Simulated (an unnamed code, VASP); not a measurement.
## Two plane-wave programs on InP

Contents of POSCAR:

```
InP
1.0
   -0.0620145514      2.9508488361      2.9508488361
    2.9508488361     -0.0620145514      2.9508488361
    2.9508488361      2.9508488361     -0.0620145514
In P
1 1
Direct
   -0.0016536349     -0.0016536349     -0.0016536349
    0.2516536349      0.2516536349      0.2516536349
```

INCAR.step1

```
ALGO = Normal
EDIFF = 1E-4
ENCUT = 520
GGA = PE
ISMEAR = 0
LASPH = True
LCHARG = False
LREAL = False
LWAVE = True
NBANDS = 16
NELM = 60
PREC = Accurate
SIGMA = 0.01
```

INCAR.step2

```
ALGO = Normal
EDIFF = 1E-7
ENCUT = 520
ISIF = 2
ISMEAR = 0
ISTART = 1
LASPH = True
LCHARG = False
LMIXTAU = True
LREAL = False
LWAVE = False
METAGGA = R2SCAN
NBANDS = 16
NELM = 60
PREC = Accurate
SIGMA = 0.01
```

File KPOINTS:

```
k-points
0
Gamma
  8 8 8
```

Input for the unnamed code:

```yaml
crystal:
  lattice:
    - [-0.0620145514, 2.9508488361, 2.9508488361]
    - [2.9508488361, -0.0620145514, 2.9508488361]
    - [2.9508488361, 2.9508488361, -0.0620145514]
  atoms:
    - { symbol: In, position: [-0.0016536349, -0.0016536349, -0.0016536349] }
    - { symbol: P, position: [0.2516536349, 0.2516536349, 0.2516536349] }
kpoints:
  mp_grid: { grid: [8, 8, 8] }
  band_path:
    path:
      - [0.0, 0.0, 0.0]
      - [-0.5, -0.5, 0.0]
      - [-0.375, -0.375, 0.25]
      - [-0.375, 0.0, 0.375]
      - [0.0, 0.0, 0.5]
      - [-0.5, -0.25, 0.25]
    npoints: 1
hamiltonian:
  xc: r2scan
scf:
  occupations: { method: fixed }
  n_extra_bands: 4
output:
  forces: true
  stress: true
  eigenvalues: true
  write_density: true
  write_potential: true
  elf: true
  volumetric_format: npy
```

Change from the starting cell: epitaxial_111 strain +2.0%.

Alike in both runs: task single point; functional r2SCAN; k mesh 8 × 8 × 8; no spin polarisation.

|  | VASP | unnamed code |
| --- | --- | --- |
| version | VASP 6.6.1 | unnamed code |
| potentials or method | VASP PAW PBE potentials, release 64 (In_d, P) | plane waves, PAW |
| plane-wave cutoff (eV) | 520 | 500 |
| occupations | gaussian, width 0.01 eV | fixed |
| valence electrons in the cell | 18 | 18 |

|  | VASP | unnamed code | unnamed code less VASP |
| --- | --- | --- | --- |
| gap on the k mesh at the Fermi level (eV) | 0.73 | 0.73 | -0.001 |
| pressure (GPa) | -1.9 | -1.8 | +0.10 |
| traceless stress, the component that is largest in VASP (GPa) | 0.92 | 0.92 | -0.005 |

VASP's potentials were made for PBE, not for r2SCAN.

Run times:

- unnamed code: 5.1 s of wall time on 2 threads of an AMD EPYC 7R13 (Zen 3), started by `dft run input.yaml --threads 2 --pin off --max-ram 29491MiB --backend cpu --events-out ev --progress --plain --runs-dir out`.

Each time is that of a single run on a host shared with other jobs, which can slow it. A time includes anything else that the run computed. The unnamed code was a development build. These times show the scale of the cost.
